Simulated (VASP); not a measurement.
# Ru (P6_3/mmc) in VASP: further runs

Runs on Ru. Level: PBE. Tasks: single point.

Everything below comes from runs of VASP 6.6.1. Logs are shortened: lines on timing, memory, paths and dates and some standing lists are left out, and cuts for length are marked.

## (1) The cell of the first run

Symmetry: P6_3/mmc, No. 194, hexagonal system. Conventional cell: a = 2.910 Å, b = 2.910 Å, c = 4.468 Å, α = 90.00°, β = 90.00°, γ = 120.00°. Within 3.7 Å of Ru (site symmetry -6m2) lie 12 Ru at 2.80 to 2.91 Å.

## (2) Single point, PBE

File INCAR:

```
PREC = Accurate ; ENCUT = 520
EDIFF = 1E-6 ; ISMEAR = 0
SIGMA = 0.15 ; LREAL = False
LASPH = True ; NELM = 80
ALGO = Fast ; ISIF = 2
LWAVE = False ; LCHARG = False
GGA = PE ; NBANDS = 21
```

File KPOINTS:

```
regular mesh
0
Gamma
  18 18 10
```

File POSCAR:

```
Ru
1.0
    2.9102000000      0.0000000000      0.0000000000
   -1.4551000000      2.5203071301      0.0000000000
    0.0000000000      0.0000000000      4.4685000000
Ru
2
Direct
    0.3333333333      0.6666666667      0.2500000000
    0.6666666667      0.3333333333      0.7500000000
```

Potentials or basis: VASP PAW PBE potentials, release 64 (Ru_pv).

Command:

```sh
$ cat potpaw_PBE.64/Ru_pv/POTCAR > POTCAR
$ mpirun -np 1 vasp_std > vasp.out
```

OUTCAR:

```text
PREC = Accurate
   ENCUT = 520
   EDIFF = 1E-6
   ISMEAR = 0
   LREAL = False
   LASPH = True
   NELM = 80
   ISIF = 2
   GGA = PE

 ion  position               nearest neighbor table
   1  0.333  0.667  0.250-   2 2.80   2 2.80   2 2.80   2 2.80   2 2.80   2 2.80
   2  0.667  0.333  0.750-   1 2.80   1 2.80   1 2.80   1 2.80   1 2.80   1 2.80

  LATTYP: Found a hexagonal cell.
 ALAT       =     2.9102000000
 C/A-ratio  =     1.5354614803

  Lattice vectors:

 A1 = (   2.9102000000,   0.0000000000,   0.0000000000)
 A2 = (  -1.4551000000,   2.5203071301,   0.0000000000)
 A3 = (   0.0000000000,   0.0000000000,   4.4685000000)

Analysis of symmetry for initial positions (statically):
=====================================================================
 Subroutine PRICEL returns:
 Original cell was already a primitive cell.

 Routine SETGRP: Setting up the symmetry group for a
 hexagonal supercell.

 Subroutine GETGRP returns: Found 24 space group operations
 (whereof 12 operations were pure point group operations)
 out of a pool of 24 trial point group operations.

The static configuration has the point symmetry D_3d.
 The point group associated with its full space group is D_6h.

Analysis of symmetry for dynamics (positions and initial velocities):
=====================================================================
 Subroutine PRICEL returns:
 Original cell was already a primitive cell.

 Routine SETGRP: Setting up the symmetry group for a
 hexagonal supercell.

 Subroutine GETGRP returns: Found 24 space group operations
 (whereof 12 operations were pure point group operations)
 out of a pool of 24 trial point group operations.

The dynamic configuration has the point symmetry D_3d.
 The point group associated with its full space group is D_6h.

 Subroutine INISYM returns: Found 24 space group operations
 (whereof 12 operations are pure point group operations),
 and found     1 'primitive' translations

----------------------------------------------------------------------------------------

                                     Primitive cell

  volume of cell :      32.7747

  direct lattice vectors                    reciprocal lattice vectors
     2.910200000  0.000000000  0.000000000     0.343618995  0.198388519  0.000000000
    -1.455100000  2.520307130  0.000000000     0.000000000  0.396777039  0.000000000
     0.000000000  0.000000000  4.468500000     0.000000000  0.000000000  0.223788743

  length of vectors
     2.910200000  2.910200000  4.468500000     0.396777039  0.396777039  0.223788743

  position of ions in fractional coordinates (direct lattice)
     0.333333333  0.666666667  0.250000000
     0.666666667  0.333333333  0.750000000

  ion indices of the primitive-cell ions
   primitive index   ion index
                 1           1
                 2           2

----------------------------------------------------------------------------------------

 KPOINTS: regular mesh

Automatic generation of k-mesh.
 Grid dimensions read from file:
 generate k-points for:   18   18   10

 Generating k-lattice:

  Cartesian coordinates                     Fractional coordinates (reciprocal lattice)
     0.019089944  0.011021584  0.000000000     0.055555556  0.000000000  0.000000000
     0.000000000  0.022043169  0.000000000     0.000000000  0.055555556  0.000000000
     0.000000000  0.000000000  0.022378874     0.000000000  0.000000000  0.100000000

  Length of vectors
     0.022043169  0.022043169  0.022378874

  Shift w.r.t. Gamma in fractional coordinates (k-lattice)
     0.000000000  0.000000000  0.000000000

 Subroutine IBZKPT returns following result:
 ===========================================

 Found    222 irreducible k-points:

 Following reciprocal coordinates:
            Coordinates               Weight
  0.000000  0.000000  0.000000      1.000000
  0.055556  0.000000  0.000000      6.000000
  0.111111  0.000000  0.000000      6.000000
  0.166667  0.000000  0.000000      6.000000
  0.222222  0.000000  0.000000      6.000000
  0.277778  0.000000  0.000000      6.000000
[... 16 lines left out ...]
  0.333333  0.111111  0.000000     12.000000
  0.388889  0.111111  0.000000     12.000000
 [... further k-points ...]
   k-points           NKPTS =    222   k-points in BZ     NKDIM =    222   number of bands    NBANDS=     21
   number of dos      NEDOS =    301   number of ions     NIONS =      2
   total plane-waves  NPLWV =  20736
   dimension x,y,z NGX =    24 NGY =   24 NGZ =   36
   dimension x,y,z NGXF=    48 NGYF=   48 NGZF=   72
   ions per type =               2
   NGX,Y,Z   is equivalent  to a cutoff of  13.71, 13.71, 13.39 a.u.
   NGXF,Y,Z  is equivalent  to a cutoff of  27.42, 27.42, 26.79 a.u.
 SYSTEM =  unknown system
   PREC   = accura    normal or accurate (medium, high low for compatibility)
   ISTART =      0    job   : 0-new  1-cont  2-samecut
   ICHARG =      2    charge: 1-file 2-atom 10-const
   ISPIN  =      1    spin polarized calculation?
   LNONCOLLINEAR =      F non collinear calculations
   LSORBIT =      F    spin-orbit coupling
   LASPH  =      T    aspherical Exc in radial PAW
   ENCUT  =  520.0 eV  38.22 Ry    6.18 a.u.   5.41  5.41  8.31*2*pi/ulx,y,z
   NELM   =     80;   NELMIN=  2; NELMDL= -5     # of ELM steps
   EDIFF  = 0.1E-05   stopping-criterion for ELM
   LREAL  =      F    real-space projection
   EDIFFG = 0.1E-04   stopping-criterion for IOM
   NSW    =      0    number of steps for IOM
   IBRION =     -1    ionic relax: 0-MD 1-quasi-New 2-CG
   NFREE  =      0    steps in history (QN), initial steepest desc. (CG)
   ISIF   =      2    stress and relaxation
   ISYM   =      2    0-nonsym 1-usesym 2-fastsym
   POTIM  = 0.5000    time-step for ionic-motion
   TEBEG  =    0.0;   TEEND  =   0.0 temperature during run
   PSTRESS=    0.0 pullay stress
   NELECT =      28.0000    total number of electrons
   NUPDOWN=      -1.0000    fix difference up-down
   EMIN   =  10.00;   EMAX   =-10.00  energy-range for DOS
   EFERMI =   0.00;   METHOD = LEGACY
   ISMEAR =     0;   SIGMA  =   0.15  broadening in eV -4-tet -1-fermi 0-gaus
   EFERMI_NEDOS =   21; number of points for ismear=-14 and -15
   IALGO  =     68    algorithm
   IMIX   =      4    mixing-type and parameters
     AMIX     =   0.40;   BMIX     =  1.00
     AMIX_MAG =   1.60;   BMIX_MAG =  1.00
  volume/ion in A,a.u.               =      16.39       110.59
  Fermi-wavevector in a.u.,A,eV,Ry     =   1.553394  2.935488 32.831285  2.413031
  Thomas-Fermi vector in A             =   2.657631
   LORBIT       =      0    0 simple, 1 ext, 2 COOP (PROOUT), +10 PAW based schemes
   GGA     = PE    functional components
   LHFCALC =     F    Hartree Fock is set to
   AEXX    =    0.0000 exact exchange contribution
   IVDW    =     0    specifies the selected vdW correction
   LEPSILON=     F    determine dielectric tensor
   LRPA    =     F    only Hartree local field effects (RPA)
 non-spin polarized calculation
 RMM-DIIS sequential band-by-band and
 Gauss-broadening in eV      SIGMA  =   0.15
  energy-cutoff  :      520.00
  volume of cell :       32.77
 maximum number of plane-waves:       917
 NGX is ok and might be reduce to    24

 number of electron      27.9999996 magnetization

 Free energy of the ion-electron system (eV)
  ---------------------------------------------------
  ext. energy  EPLUGINS =         0.00000000
  ---------------------------------------------------
  free energy    TOTEN  =       -17.78745835 eV

  energy without entropy =      -17.76132695  energy(sigma->0) =      -17.77439265

 E-fermi :   9.7018     XC(G=0): -12.9788

 val. band max:        9.6985628103   @ k =   0.3889   0.2222   0.3000
 cond. band min:       9.7025621455   @ k =   0.1111   0.0556   0.4000
 fundamental gap:      0.0039993352
 Fermi energy:         9.7018185670

 k-point     1 :       0.0000    0.0000    0.0000
  band No.  band energies     occupation
      1     -33.3911      2.00000
      2     -32.8902      2.00000
      3     -32.8902      2.00000
      4     -32.7806      2.00000
      5     -32.7806      2.00000
      6     -32.7442      2.00000
[... 13 lines left out ...]
     20      20.4013      0.00000
     21      20.4022      0.00000

 k-point     2 :       0.0556    0.0000    0.0000
  band No.  band energies     occupation
      1     -33.3855      2.00000
      2     -32.9004      2.00000
      3     -32.8940      2.00000
      4     -32.7916      2.00000
      5     -32.7819      2.00000
      6     -32.7473      2.00000
[... 13 lines left out ...]
     20      20.4012      0.00000
     21      20.4023      0.00000

 k-point     3 :       0.1111    0.0000    0.0000
  band No.  band energies     occupation
      1     -33.3688      2.00000
      2     -32.9300      2.00000
      3     -32.9047      2.00000
      4     -32.8230      2.00000
      5     -32.7859      2.00000
      6     -32.7566      2.00000
[... 13 lines left out ...]
     20      20.4011      0.00000
     21      20.4023      0.00000

 k-point     4 :       0.1667    0.0000    0.0000
  band No.  band energies     occupation
      1     -33.3422      2.00000
      2     -32.9755      2.00000
      3     -32.9209      2.00000
      4     -32.8705      2.00000
      5     -32.7922      2.00000
      6     -32.7721      2.00000
[... 13 lines left out ...]
     20      20.4014      0.00000
     21      20.4022      0.00000

 k-point     5 :       0.2222    0.0000    0.0000
  band No.  band energies     occupation
      1     -33.3072      2.00000
      2     -33.0316      2.00000
      3     -32.9401      2.00000
      4     -32.9278      2.00000
      5     -32.8005      2.00000
      6     -32.7933      2.00000
[... 13 lines left out ...]
     20      20.4018      0.00000
     21      22.5030      0.00000

 k-point     6 :       0.2778    0.0000    0.0000
  band No.  band energies     occupation
      1     -33.2660      2.00000
      2     -33.0916      2.00000
      3     -32.9876      2.00000
      4     -32.9601      2.00000
      5     -32.8198      2.00000
      6     -32.8097      2.00000
[... 13 lines left out ...]
     20      20.4008      0.00000
     21      20.7323      0.00000

 k-point     7 :       0.3333    0.0000    0.0000
  band No.  band energies     occupation
      1     -33.2218      2.00000
      2     -33.1482      2.00000
      3     -33.0427      2.00000
      4     -32.9785      2.00000
      5     -32.8501      2.00000
      6     -32.8186      2.00000
[... 13 lines left out ...]
     20      19.1212      0.00000
     21      22.8884      0.00000
[... 291 lines left out ...]
      1     -33.2927      2.00000
      2     -33.0345      2.00000
      3     -32.9950      2.00000
      4     -32.9081      2.00000
      5     -32.8173      2.00000
      6     -32.8024      2.00000
[... 13 lines left out ...]
     20      20.4424      0.00000
     21      22.5318      0.00000

 k-point    21 :       0.2222    0.1111    0.0000
  band No.  band energies     occupation
      1     -33.2524      2.00000
      2     -33.0883      2.00000
      3     -33.0335      2.00000
      4     -32.9425      2.00000
      5     -32.8306      2.00000
      6     -32.8289      2.00000
[... 13 lines left out ...]
     20      20.7210      0.00000
     21      22.4566      0.00000

 k-point    22 :       0.2778    0.1111    0.0000
  band No.  band energies     occupation
      1     -33.2089      2.00000
      2     -33.1416      2.00000
      3     -33.0663      2.00000
      4     -32.9754      2.00000
      5     -32.8593      2.00000
      6     -32.8425      2.00000
[... 13 lines left out ...]
     20      19.0927      0.00000
     21      21.5193      0.00000

 k-point    23 :       0.3333    0.1111    0.0000
  band No.  band energies     occupation
      1     -33.1856      2.00000
      2     -33.1663      2.00000
      3     -33.0921      2.00000
      4     -33.0022      2.00000
      5     -32.8914      2.00000
      6     -32.8520      2.00000
[... 13 lines left out ...]
     20      19.2900      0.00000
     21      20.7105      0.00000

 k-point    24 :       0.3889    0.1111    0.0000
  band No.  band energies     occupation
      1     -33.2144      2.00000
      2     -33.1317      2.00000
      3     -33.1088      2.00000
      4     -33.0196      2.00000
      5     -32.9191      2.00000
      6     -32.8582      2.00000
[... 13 lines left out ...]
     20      20.1490      0.00000
     21      20.1888      0.00000

 [... further k-points ...]
[... 5 lines left out ...]
  --------------------------------------------------------------------------------------
  -------------------------------------------------------------------------------------
  Total       -7.4109735     -7.4109735     -6.6061845      0.0000000      0.0000000      0.0000000
  in kB     -362.2828521   -362.2828521   -322.9410227      0.0000000      0.0000000      0.0000000
  external PRESSURE =    -349.1689090 kB  Pullay stress =       0.0000000 kB

 VOLUME and BASIS-vectors are now :
 -----------------------------------------------------------------------------
  energy-cutoff  :      520.00
  volume of cell :       32.77
      direct lattice vectors                 reciprocal lattice vectors
     2.910200000  0.000000000  0.000000000     0.343618995  0.198388519  0.000000000
    -1.455100000  2.520307130  0.000000000     0.000000000  0.396777039  0.000000000
     0.000000000  0.000000000  4.468500000     0.000000000  0.000000000  0.223788743

 POSITION                                       TOTAL-FORCE (eV/Angst)
 -----------------------------------------------------------------------------------
     -0.00000      1.68020      1.11712         0.000000      0.000000      0.000000
      1.45510      0.84010      3.35137        -0.000000     -0.000000      0.000000
 -----------------------------------------------------------------------------------
    total drift:                               -0.000000      0.000000     -0.000000

  FREE ENERGIE OF THE ION-ELECTRON SYSTEM (eV)
  ---------------------------------------------------
  free  energy   TOTEN  =       -17.7874583537 eV

  energy  without entropy=      -17.7613269515  energy(sigma->0) =      -17.77439265
```

It took 45 s on 1 thread of Intel Xeon 6975P-C (Granite Rapids), shared host; peak memory 0.24 GiB.

What came out:

| Property | Result |
| --- | --- |
| Free energy | -17.7875 eV |
| Pressure | -34.9 GPa |
| Band gap on the k mesh | zero (bands 14 and 15 overlap by 2.35 eV) |

Stress tensor (GPa, compression positive):
```
-36.23   0.00   0.00
  0.00 -36.23   0.00
  0.00   0.00 -32.29
```

Caveat: the cell stands under tension.

(Continued in part 2 of 2.)
